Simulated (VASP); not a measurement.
# NiO (rocksalt type) (Fm-3m) in VASP: notebook

Runs on NiO (rocksalt type). Level: PBE. Tasks: electric field gradients.

All numbers are computed with VASP 6.6.1; they aren't measurements. Logs are shortened: lines on timing, memory, paths and dates and some standing lists are left out, and cuts for length are marked.

### Step 1. The cell of the first run

It takes space group Fm-3m (No. 225, cubic). The conventional cell has a = 4.132 Å, b = 4.132 Å, c = 4.132 Å, α = 90.00°, β = 90.00°, γ = 90.00°. Within 2.7 Å of Ni (site symmetry m-3m) lie 6 O at 2.07 Å. Within 2.7 Å of O (site symmetry m-3m) lie 6 Ni at 2.07 Å.

### Step 2. Electric field gradients, PBE, collinear spin, ferromagnetic start (volume scaled by 0.9405)

File INCAR:

```
ALGO = Normal
EDIFF = 1E-8
ENCUT = 520
GGA = PE
ISIF = 2
ISMEAR = -1
ISPIN = 2
LASPH = True
LCHARG = False
LEFG = True
LMAXMIX = 4
LORBIT = 11
LREAL = False
LWAVE = False
MAGMOM = 1.5 0
NBANDS = 19
NELM = 150
PREC = Accurate
SIGMA = 0.03
```

File KPOINTS:

```
k-points
0
Gamma
  16 16 16
```

File POSCAR:

```
NiO
1.0
    0.0000000000      2.0658047801      2.0658047801
    2.0658047801      0.0000000000      2.0658047801
    2.0658047801      2.0658047801      0.0000000000
Ni O
1 1
Direct
    0.0000000000      0.0000000000      0.0000000000
    0.5000000000      0.5000000000      0.5000000000
```

Potentials or basis: VASP PAW PBE potentials, release 64 (Ni, O).

On the command line:

```sh
cat potpaw_PBE.64/Ni/POTCAR potpaw_PBE.64/O/POTCAR > POTCAR
mpirun -np 1 vasp_std > vasp.out
```

OUTCAR:

```text
EDIFF = 1E-8
   ENCUT = 520
   GGA = PE
   ISIF = 2
   ISMEAR = -1
   ISPIN = 2
   LASPH = True
   LORBIT = 11
   LREAL = False
   NELM = 150
   PREC = Accurate

 ion  position               nearest neighbor table
   1  0.000  0.000  0.000-   2 2.07   2 2.07   2 2.07   2 2.07   2 2.07   2 2.07
   2  0.500  0.500  0.500-   1 2.07   1 2.07   1 2.07   1 2.07   1 2.07   1 2.07

  LATTYP: Found a face centered cubic cell.
 ALAT       =     4.1316095602

  Lattice vectors:

 A1 = (   0.0000000000,   2.0658047801,   2.0658047801)
 A2 = (   2.0658047801,   0.0000000000,   2.0658047801)
 A3 = (   2.0658047801,   2.0658047801,   0.0000000000)

Analysis of symmetry for initial positions (statically):
=====================================================================
 Subroutine PRICEL returns:
 Original cell was already a primitive cell.

 Routine SETGRP: Setting up the symmetry group for a
 face centered cubic supercell.

 Subroutine GETGRP returns: Found 48 space group operations
 (whereof 48 operations were pure point group operations)
 out of a pool of 48 trial point group operations.

The static configuration has the point symmetry O_h .

Analysis of symmetry for dynamics (positions and initial velocities):
=====================================================================
 Subroutine PRICEL returns:
 Original cell was already a primitive cell.

 Routine SETGRP: Setting up the symmetry group for a
 face centered cubic supercell.

 Subroutine GETGRP returns: Found 48 space group operations
 (whereof 48 operations were pure point group operations)
 out of a pool of 48 trial point group operations.

The dynamic configuration has the point symmetry O_h .

Analysis of structural, dynamic, and magnetic symmetry:
=====================================================================
 Subroutine PRICEL returns:
 Original cell was already a primitive cell.

 Routine SETGRP: Setting up the symmetry group for a
 face centered cubic supercell.

 Subroutine GETGRP returns: Found 48 space group operations
 (whereof 48 operations were pure point group operations)
 out of a pool of 48 trial point group operations.

The overall configuration has the point symmetry O_h .

 Subroutine INISYM returns: Found 48 space group operations
 (whereof 48 operations are pure point group operations),
 and found     1 'primitive' translations

----------------------------------------------------------------------------------------

                                     Primitive cell

  volume of cell :      17.6318

  direct lattice vectors                    reciprocal lattice vectors
     0.000000000  2.065804780  2.065804780    -0.242036423  0.242036423  0.242036423
     2.065804780  0.000000000  2.065804780     0.242036423 -0.242036423  0.242036423
     2.065804780  2.065804780  0.000000000     0.242036423  0.242036423 -0.242036423

  length of vectors
     2.921489137  2.921489137  2.921489137     0.419219382  0.419219382  0.419219382

  position of ions in fractional coordinates (direct lattice)
     0.000000000  0.000000000  0.000000000
     0.500000000  0.500000000  0.500000000

  ion indices of the primitive-cell ions
   primitive index   ion index
                 1           1
                 2           2

----------------------------------------------------------------------------------------

 KPOINTS: k-points

Automatic generation of k-mesh.
 Grid dimensions read from file:
 generate k-points for:   16   16   16

 Generating k-lattice:

  Cartesian coordinates                     Fractional coordinates (reciprocal lattice)
    -0.015127276  0.015127276  0.015127276     0.062500000  0.000000000  0.000000000
     0.015127276 -0.015127276  0.015127276     0.000000000  0.062500000  0.000000000
     0.015127276  0.015127276 -0.015127276     0.000000000  0.000000000  0.062500000
[... 53 lines left out ...]
   LSORBIT =      F    spin-orbit coupling
   LASPH  =      T    aspherical Exc in radial PAW
   ENCUT  =  520.0 eV  38.22 Ry    6.18 a.u.   5.43  5.43  5.43*2*pi/ulx,y,z
   NELM   =    150;   NELMIN=  2; NELMDL= -5     # of ELM steps
   EDIFF  = 0.1E-07   stopping-criterion for ELM
   LREAL  =      F    real-space projection
   EDIFFG = 0.1E-06   stopping-criterion for IOM
   NSW    =      0    number of steps for IOM
   IBRION =     -1    ionic relax: 0-MD 1-quasi-New 2-CG
   NFREE  =      0    steps in history (QN), initial steepest desc. (CG)
   ISIF   =      2    stress and relaxation
   ISYM   =      2    0-nonsym 1-usesym 2-fastsym
   POTIM  = 0.5000    time-step for ionic-motion
   TEBEG  =    0.0;   TEEND  =   0.0 temperature during run
   PSTRESS=    0.0 pullay stress
   NELECT =      16.0000    total number of electrons
   NUPDOWN=      -1.0000    fix difference up-down
   EMIN   =  10.00;   EMAX   =-10.00  energy-range for DOS
   EFERMI =   0.00;   METHOD = LEGACY
   ISMEAR =    -1;   SIGMA  =   0.03  broadening in eV -4-tet -1-fermi 0-gaus
   EFERMI_NEDOS =   21; number of points for ismear=-14 and -15
   IALGO  =     38    algorithm
   IMIX   =      4    mixing-type and parameters
     AMIX     =   0.40;   BMIX     =  1.00
     AMIX_MAG =   1.60;   BMIX_MAG =  1.00
  volume/ion in A,a.u.               =       8.82        59.49
  Fermi-wavevector in a.u.,A,eV,Ry     =   1.584950  2.995121 34.178737  2.512066
  Thomas-Fermi vector in A             =   2.684489
   LORBIT       =     11    0 simple, 1 ext, 2 COOP (PROOUT), +10 PAW based schemes
   GGA     = PE    functional components
   LHFCALC =     F    Hartree Fock is set to
   AEXX    =    0.0000 exact exchange contribution
   IVDW    =     0    specifies the selected vdW correction
   LEPSILON=     F    determine dielectric tensor
   LRPA    =     F    only Hartree local field effects (RPA)
 spin polarized calculation
  energy-cutoff  :      520.00
  volume of cell :       17.63
 maximum number of plane-waves:       531
 NGX is ok and might be reduce to    24
   NGX = 11   NGY = 11   NGZ = 11

 number of electron      15.9999989 magnetization       1.5940405

 Free energy of the ion-electron system (eV)
  ---------------------------------------------------
  ext. energy  EPLUGINS =         0.00000000
  ---------------------------------------------------
  free energy    TOTEN  =       -11.44431035 eV

  energy without entropy =      -11.44029726  energy(sigma->0) =      -11.44230381

 E-fermi :   8.4323     XC(G=0): -12.8721

 val. band max:        8.4302637239   @ k =   0.4375   0.3125   0.1250
 cond. band min:       8.4382315867   @ k =  -0.1875   0.1875   0.0000
 fundamental gap:      0.0079678628
 Fermi energy:         8.4323100445

 spin component 1

 k-point     1 :       0.0000    0.0000    0.0000
  band No.  band energies     occupation
      1     -12.3205      1.00000
      2       5.2263      1.00000
      3       5.2263      1.00000
      4       5.2263      1.00000
      5       5.3323      1.00000
      6       5.3323      1.00000
[... 517 lines left out ...]
     18      35.7354      0.00000
     19      36.9878      0.00000

 [... further k-points ...]

 spin component 2

 k-point     1 :       0.0000    0.0000    0.0000
  band No.  band energies     occupation
      1     -11.9397      1.00000
      2       5.6698      1.00000
      3       5.6698      1.00000
      4       5.6698      1.00000
      5       6.4704      1.00000
      6       6.4705      1.00000
[... 517 lines left out ...]
     18      36.2740      0.00000
     19      37.5349      0.00000

 [... further k-points ...]
[... 5 lines left out ...]
  --------------------------------------------------------------------------------------
  -------------------------------------------------------------------------------------
  Total        1.2088340      1.2088340      1.2088340     -0.0000000      0.0000000     -0.0000000
  in kB      109.8447777    109.8447777    109.8447777     -0.0000000      0.0000000     -0.0000000
  external PRESSURE =     109.8447777 kB  Pullay stress =       0.0000000 kB

 VOLUME and BASIS-vectors are now :
 -----------------------------------------------------------------------------
  energy-cutoff  :      520.00
  volume of cell :       17.63
      direct lattice vectors                 reciprocal lattice vectors
     0.000000000  2.065804780  2.065804780    -0.242036423  0.242036423  0.242036423
     2.065804780  0.000000000  2.065804780     0.242036423 -0.242036423  0.242036423
     2.065804780  2.065804780  0.000000000     0.242036423  0.242036423 -0.242036423

 POSITION                                       TOTAL-FORCE (eV/Angst)
 -----------------------------------------------------------------------------------
      0.00000      0.00000      0.00000        -0.000000     -0.000000     -0.000000
      2.06580      2.06580      2.06580         0.000000      0.000000      0.000000
 -----------------------------------------------------------------------------------
    total drift:                                0.000000     -0.000000     -0.000000

  FREE ENERGIE OF THE ION-ELECTRON SYSTEM (eV)
  ---------------------------------------------------
  free  energy   TOTEN  =       -11.4443103510 eV

  energy  without entropy=      -11.4402972611  energy(sigma->0) =      -11.44230381

 Electric field gradients (V/A^2)
---------------------------------------------------------------------
 ion       V_xx      V_yy      V_zz      V_xy      V_xz      V_yz
---------------------------------------------------------------------
   1      -0.000    -0.000    -0.000    -0.001    -0.001    -0.001
   2       0.000    -0.000    -0.000    -0.001    -0.001    -0.001
---------------------------------------------------------------------

 Electric field gradients after diagonalization (V/A^2)
 (convention: |V_zz| > |V_xx| > |V_yy|)
----------------------------------------------------------------------
 ion       V_xx      V_yy      V_zz     asymmetry (V_yy - V_xx)/ V_zz
----------------------------------------------------------------------
   1       0.001     0.001    -0.002       0.000
   2       0.001     0.001    -0.002       0.000
----------------------------------------------------------------------

           NMR quadrupolar parameters

 Cq : quadrupolar parameter    Cq=e*Q*V_zz/h
 eta: asymmetry parameters     (V_yy - V_xx)/ V_zz
 Q  : nuclear electric quadrupole moment in mb (millibarn)
----------------------------------------------------------------------
 ion       Cq(MHz)       eta       Q (mb)
----------------------------------------------------------------------
   1      -0.000       0.000       1.000
   2      -0.000       0.000       1.000
----------------------------------------------------------------------

 total charge

# of ion       s       p       d       tot
------------------------------------------
    1        0.342   0.429   8.284   9.055
    2        1.558   3.433   0.000   4.992
--------------------------------------------------
tot          1.900   3.863   8.284  14.047

 magnetization (x)

# of ion       s       p       d       tot
------------------------------------------
    1        0.012   0.016   1.297   1.324
    2        0.028   0.204   0.000   0.232
--------------------------------------------------
tot          0.040   0.219   1.297   1.556
```

Run time: 2.8 min. Hardware: 1 thread of AMD EPYC 7R43 (Zen 3), shared host; peak memory 0.17 GiB.

What came out:

```yaml
Free_energy: -11.4443 eV
Pressure: 11.0 GPa
Net_moment: 1.59 μB per cell
Site_moments: Ni +1.32; O +0.23 μB
Valence_electrons_inside_the_program's_atomic_spheres: Ni 9.05; O 4.99
```

Levels at points of the mesh, in eV from the Fermi level:
Spin up:
| k point | band 7 | band 8 | band 9 | band 10 | band 11 | band 12 |
| --- | --- | --- | --- | --- | --- | --- |
| (0.00, 0.00, 0.00) | -2.71 | -2.71 | -2.71 | 1.67 | 17.90 | 19.13 |
| (0.50, 0.00, 0.00) | -1.41 | 0.38 | 0.38 | 5.61 | 10.23 | 14.18 |
| (0.50, 0.50, 0.00) | -2.12 | -1.63 | -1.63 | 6.31 | 10.72 | 12.32 |
Spin down:
```tsv
k point	band 5	band 6	band 7	band 8	band 9	band 10
(0.00, 0.00, 0.00)	-1.96	-1.96	-1.96	-0.78	-0.78	1.99
(0.50, 0.00, 0.00)	-1.02	-1.02	-0.63	2.16	2.16	5.76
(0.50, 0.50, 0.00)	-3.01	-0.80	-0.80	-0.33	0.27	6.73
```

Caveat: without QUAD_EFG the Cq values of the log hold for a quadrupole moment of 1 mb, not for the nuclei; a cell with one magnetic atom can't hold antiferromagnetic order, which such compounds often take; semilocal functionals often make such compounds metallic where correlation or magnetic order opens a gap, which also shifts bond lengths.

### Step 3. Electric field gradients, PBE, collinear spin, ferromagnetic start (volume scaled by 0.97)

File INCAR:

```
PREC = Accurate ; ENCUT = 520
EDIFF = 1E-8 ; ISMEAR = -1
SIGMA = 0.03 ; LREAL = F
LASPH = T ; NELM = 150
ALGO = Normal ; ISIF = 2
LWAVE = F ; LCHARG = F
ISPIN = 2 ; MAGMOM = 1.5 0
LORBIT = 11 ; LMAXMIX = 4
GGA = PE ; LEFG = T
NBANDS = 19
```

File KPOINTS:

```
Automatic mesh
0
Gamma
  16 16 16
```

File POSCAR:

```
NiO
1.0
    0.0000000000      2.0871816896      2.0871816896
    2.0871816896      0.0000000000      2.0871816896
    2.0871816896      2.0871816896      0.0000000000
Ni O
1 1
Direct
    0.0000000000      0.0000000000      0.0000000000
    0.5000000000      0.5000000000      0.5000000000
```

Potentials or basis: VASP PAW PBE potentials, release 64 (Ni, O).

On the command line:

```sh
cat potpaw_PBE.64/Ni/POTCAR potpaw_PBE.64/O/POTCAR > POTCAR
mpirun -np 1 vasp_std > vasp.out
```

OUTCAR:

```text
PREC = Accurate
   ENCUT = 520
   EDIFF = 1E-8
   ISMEAR = -1
   LREAL = F
   LASPH = T
   NELM = 150
   ISIF = 2
   ISPIN = 2
   LORBIT = 11
   GGA = PE

 ion  position               nearest neighbor table
   1  0.000  0.000  0.000-   2 2.09   2 2.09   2 2.09   2 2.09   2 2.09   2 2.09
   2  0.500  0.500  0.500-   1 2.09   1 2.09   1 2.09   1 2.09   1 2.09   1 2.09

  LATTYP: Found a face centered cubic cell.
 ALAT       =     4.1743633792

  Lattice vectors:

[... 1301 lines left out ...]
---------------------------------------------------------------------

 Electric field gradients after diagonalization (V/A^2)
 (convention: |V_zz| > |V_xx| > |V_yy|)
----------------------------------------------------------------------
 ion       V_xx      V_yy      V_zz     asymmetry (V_yy - V_xx)/ V_zz
----------------------------------------------------------------------
   1       0.002     0.002    -0.004       0.000
   2       0.002     0.002    -0.003       0.000
----------------------------------------------------------------------

           NMR quadrupolar parameters

 Cq : quadrupolar parameter    Cq=e*Q*V_zz/h
 eta: asymmetry parameters     (V_yy - V_xx)/ V_zz
 Q  : nuclear electric quadrupole moment in mb (millibarn)
----------------------------------------------------------------------
 ion       Cq(MHz)       eta       Q (mb)
----------------------------------------------------------------------
   1      -0.000       0.000       1.000
   2      -0.000       0.000       1.000
----------------------------------------------------------------------

 total charge

# of ion       s       p       d       tot
------------------------------------------
    1        0.332   0.406   8.253   8.991
    2        1.557   3.422   0.000   4.979
--------------------------------------------------
tot          1.889   3.827   8.253  13.970

 magnetization (x)

# of ion       s       p       d       tot
------------------------------------------
    1        0.011   0.015   1.376   1.402
    2        0.028   0.228   0.000   0.255
--------------------------------------------------
tot          0.039   0.243   1.376   1.658
```

stdout:

```text
POSCAR found type information on POSCAR NiO
 POSCAR found :  2 types and       2 ions
 scaLAPACK will be used
 LDA part: xc-table for (Slater+PW92), standard interpolation
 POSCAR, INCAR and KPOINTS ok, starting setup
 FFT: planning ... GRIDC
 FFT: planning ... GRID_SOFT
 FFT: planning ... GRID
 WAVECAR not read
 entering main loop
ion   1

ion   2
```

Run time: 3.4 min. Hardware: 1 thread of AMD EPYC 7R43 (Zen 3), shared host; peak memory 0.16 GiB.

What came out:

```yaml
Free_energy: -11.4723 eV
Pressure: 4.9 GPa
Net_moment: 1.70 μB per cell
Site_moments: Ni +1.40; O +0.26 μB
Valence_electrons_inside_the_program's_atomic_spheres: Ni 8.99; O 4.98
```

Levels at points of the mesh, in eV from the Fermi level:
Spin up:
| k point | band 6 | band 7 | band 8 | band 9 | band 10 | band 11 | band 12 | band 13 |
| --- | --- | --- | --- | --- | --- | --- | --- | --- |
| (0.00, 0.00, 0.00) | -3.04 | -2.66 | -2.66 | -2.66 | 1.51 | 17.83 | 18.91 | 18.91 |
| (0.50, 0.00, 0.00) | -1.96 | -1.43 | 0.28 | 0.28 | 5.57 | 9.95 | 13.99 | 13.99 |
| (0.50, 0.50, 0.00) | -2.78 | -2.23 | -1.65 | -1.65 | 6.12 | 10.54 | 12.20 | 16.59 |
Spin down:
```
           k point  band 4  band 5  band 6  band 7  band 8  band 9  band 10  band 11
(0.00, 0.00, 0.00)   -2.55   -1.87   -1.87   -1.87   -0.66   -0.65     1.85    17.77
(0.50, 0.00, 0.00)   -4.87   -0.98   -0.98   -0.60    2.17    2.17     5.73    10.45
(0.50, 0.50, 0.00)   -3.90   -2.85   -0.78   -0.78   -0.23    0.31     6.56    10.88
```

Caveat: without QUAD_EFG the Cq values of the log hold for a quadrupole moment of 1 mb, not for the nuclei; a cell with one magnetic atom can't hold antiferromagnetic order, which such compounds often take; semilocal functionals often make such compounds metallic where correlation or magnetic order opens a gap, which also shifts bond lengths.
